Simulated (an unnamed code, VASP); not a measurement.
**One calculation of HfS2, two programs**

POSCAR

```
HfS2
1.0
    3.6665989181      0.0000000000      0.0000000000
   -1.8332994590      3.1753678085      0.0000000000
    0.0000000000      0.0000000000      5.9371417321
Hf S
1 2
Direct
    0.0000000000      0.0000000000      0.0000000000
    0.3333333333      0.6666666667      0.2398138162
    0.6666666667      0.3333333333      0.7601861838
```

The input INCAR.step1:

```
SYSTEM = HfS2
  PREC = Accurate
  ENCUT = 550
  ISMEAR = -1
  SIGMA = 0.02
  LREAL = .False.
  LASPH = .True.
  NELM = 200
  LNONCOLLINEAR = .True.
  MAGMOM = 0 0 0 0 0 0 0 0 0
  LSORBIT = .True.
  GGA_COMPAT = .False.
  LMAXMIX = 4
  NBANDS = 35
  GGA = PE
  ALGO = Normal
  EDIFF = 1E-5
  LWAVE = .True.
  LCHARG = .False.
```

INCAR.step2

```
SYSTEM = HfS2
  PREC = Accurate
  ENCUT = 550
  EDIFF = 1E-6
  ISMEAR = -1
  SIGMA = 0.02
  LREAL = .False.
  LASPH = .True.
  NELM = 200
  ALGO = Normal
  ISIF = 2
  LWAVE = .False.
  LCHARG = .False.
  LNONCOLLINEAR = .True.
  MAGMOM = 0 0 0 0 0 0 0 0 0
  LORBIT = 11
  LSORBIT = .True.
  GGA_COMPAT = .False.
  LORBMOM = .True.
  LMAXMIX = 4
  METAGGA = R2SCAN
  LMIXTAU = .True.
  NBANDS = 35
  ISTART = 1
```

The input KPOINTS:

```
Automatic mesh
0
Gamma
  12 12 4
  0 0 0
```

Input for the unnamed code:

```yaml
crystal:
  lattice:
    - [3.6665989181, 0.0, 0.0]
    - [-1.833299459, 3.1753678085, 0.0]
    - [0.0, 0.0, 5.9371417321]
  atoms:
    - { symbol: Hf, position: [0.0, 0.0, 0.0] }
    - { symbol: S, position: [0.3333333333, 0.6666666667, 0.2398138162] }
    - { symbol: S, position: [0.6666666667, 0.3333333333, 0.7601861838] }
kpoints:
  mp_grid: { grid: [12, 12, 4] }
  band_path:
    path:
      - [0.0, 0.0, 0.0]
      - [0.5, 0.0, 0.0]
      - [0.3333333333, 0.3333333333, 0.0]
      - [0.0, 0.0, 0.5]
      - [0.5, 0.0, 0.5]
      - [0.3333333333, 0.3333333333, 0.5]
      - [0.0, 0.25, 0.25]
      - [-0.109375, 0.052083, 0.0]
      - [0.0, 0.5, 0.5]
    npoints: 1
hamiltonian:
  xc: r2scan
scf:
  occupations: { method: fermi_dirac, width: 0.02 }
  n_extra_bands: 8
magnetization:
  noncollinear: true
  spin_orbit: true
output:
  forces: true
  stress: true
  eigenvalues: true
```

Change from the starting cell: hydrostatic strain +1.0%.

Alike in both runs: task single point; functional r2SCAN; k mesh 12 × 12 × 4; occupations fermi-dirac, width 0.02 eV; non-collinear spin, spin-orbit coupling.

|  | VASP | unnamed code |
| --- | --- | --- |
| version | VASP 6.6.1 | unnamed code |
| potentials or method | VASP PAW PBE potentials, release 64 (Hf_pv, S) | plane waves, PAW |
| plane-wave cutoff (eV) | 550 | 500 |
| valence electrons in the cell | 22 | 38 |

The unnamed code gave:

```
pressure (GPa)                                                : -0.6
traceless stress, the component that is largest in VASP (GPa) : 0.94
rms of the force components (eV/Å)                            : 0.023
```

Which values does VASP return?

Pressure (GPa): -1.1; traceless stress, the component that is largest in VASP (GPa): 1.01; rms of the force components (eV/Å): 0.055.

VASP's potentials were made for PBE, not for r2SCAN. Atom by atom the forces differ by 0.033 eV/Å (rms over components). With one functional, cell and mesh, what is left measures potentials, basis and numerics. VASP's potentials hold 22 valence electrons a cell and the unnamed code's 38, so a difference there can come from the potentials and not from the codes.

How long it took:

|  | unnamed code | VASP |
| --- | --- | --- |
| wall time | 14 s | not given |
| run on | 2 threads | 1 core |
| processor | AMD EPYC 7R13 (Zen 3) | virtual AMD Turin |
| GPUs | 1 NVIDIA H100 GPU | none |
| launch command | not recorded | `mpirun -np 1 vasp_ncl > vasp.out` |

Each run was timed once on a shared host, so it is rough. A time includes anything else that the run computed. The unnamed code was a development build.
